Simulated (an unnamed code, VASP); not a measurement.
## One calculation of Si3C, two programs

```
Si C
1.0
     2.75052    0.00000    0.00000
     0.00000    2.75052    0.00000
     0.00000    0.00000    6.15130
Si C
3 1
Direct
  0.00000 0.00000 0.00000
  0.50000 0.50000 0.30878
  0.50000 0.50000 0.69122
  0.00000 0.00000 0.50000
```

Alike in both runs: functional PBE; k mesh 18 × 18 × 8; occupations gaussian, width 0.1 eV; no spin polarisation.

The unnamed code relaxed the structure, and its values are those at the end. VASP's run is a single point on that final structure, the one shown.

|  | VASP | unnamed code |
| --- | --- | --- |
| version | VASP 6.6.1 | unnamed code |
| potentials or method | VASP PAW PBE potentials, release 64 (Si, C) | scalar-relativistic, plane waves, PAW |
| plane-wave cutoff (eV) | 520 | 420 |
| valence electrons in the cell | 16 | 16 |

```csv
,VASP,unnamed code,unnamed code less VASP
gap on the k mesh at the Fermi level (eV),none,none,-
pressure (GPa),0.0,0.0,-0.01
```

A gap of «none» marks a metal or a gap that the smearing closes.

Time and hardware:

|  | unnamed code | VASP |
| --- | --- | --- |
| wall time | 136 s | not given |
| run on | 1 thread | 1 core |
| processor | Intel Xeon at 2.7 GHz | Intel Xeon 6975P-C (Granite Rapids) |
| launch command | `dft run input.yaml --threads 1 --pin off --max-ram 2560MiB --backend cpu --events-out ev --progress --plain --runs-dir out` | `mpirun -np 1 vasp_std > vasp.out` |

Each time is that of a single run on a host shared with other jobs, which can slow it. The unnamed code's time covers its whole relaxation, of 13 steps. The unnamed code was a development build. These times show the scale of the cost.
